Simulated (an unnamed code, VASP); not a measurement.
One calculation of AlP, two programs

The input INCAR:

```
SYSTEM = AlP
  PREC = Accurate
  ENCUT = 500
  EDIFF = 1E-7
  ISMEAR = -1
  SIGMA = 0.05
  LREAL = .FALSE.
  LASPH = .TRUE.
  NELM = 120
  ALGO = Normal
  ISIF = 3
  LWAVE = .FALSE.
  LCHARG = .FALSE.
  GGA = RE
  IBRION = 2
  NSW = 80
  EDIFFG = -0.005
  GGA_COMPAT = .FALSE.
  NELMIN = 4
```

KPOINTS

```
regular mesh
0
G
  8 8 8
  0 0 0
```

POSCAR

```
AlP
1.0
    0.0000000000      2.7255000000      2.7255000000
    2.7255000000      0.0000000000      2.7255000000
    2.7255000000      2.7255000000      0.0000000000
P Al
1 1
Direct
    0.7500000000      0.7500000000      0.7500000000
    0.0000000000      0.0000000000      0.0000000000
```

input.yaml

```yaml
crystal:
  lattice:
    - [0.0, 2.7255, 2.7255]
    - [2.7255, 0.0, 2.7255]
    - [2.7255, 2.7255, 0.0]
  atoms:
    - { symbol: P, position: [0.75, 0.75, 0.75] }
    - { symbol: Al, position: [0.0, 0.0, 0.0] }
kpoints:
  mp_grid: { grid: [8, 8, 8] }
scf:
  occupations: { method: fermi_dirac, width: 0.05 }
hamiltonian:
  xc: revpbe
  pseudopotentials: { kind: all_electron, lapw: { basis_error: 0.001 } }
output:
  forces: true
  stress: true
relax:
  f_tol: 0.005
  max_steps: 60
  cell: {}
```

Alike in both runs: task relaxation of cell and atoms; functional revPBE; k mesh 8 × 8 × 8; occupations fermi-dirac, width 0.05 eV; no spin polarisation.

```csv
,VASP,unnamed code
version,VASP 6.6.1,unnamed code
potentials or method,"VASP PAW PBE potentials, release 64 (P, Al), cutoff 500 eV","all-electron LAPW, scalar-relativistic"
```

```tsv
	VASP	unnamed code	unnamed code less VASP
relaxed volume (Å³/atom)	21.14	21.18	+0.042
relaxed cell length with the largest relative difference (Å)	3.910	3.913	+0.0026
```

VASP's potentials were made for PBE, not for revPBE. The unnamed code ran all-electron here, and VASP with PAW potentials.

Time and hardware:

- unnamed code: 36 s of wall time on 1 thread of an Intel Xeon at 2.5 GHz (Skylake/Cascade Lake), started by `dft run input.yaml --threads 1 --pin off --max-ram 3072MiB --backend cpu --events-out ev --progress --plain --runs-dir out`.

Each run was timed once on a host shared with other jobs, which can slow it. The unnamed code's time covers its whole relaxation, of 5 steps. The unnamed code was a development build.
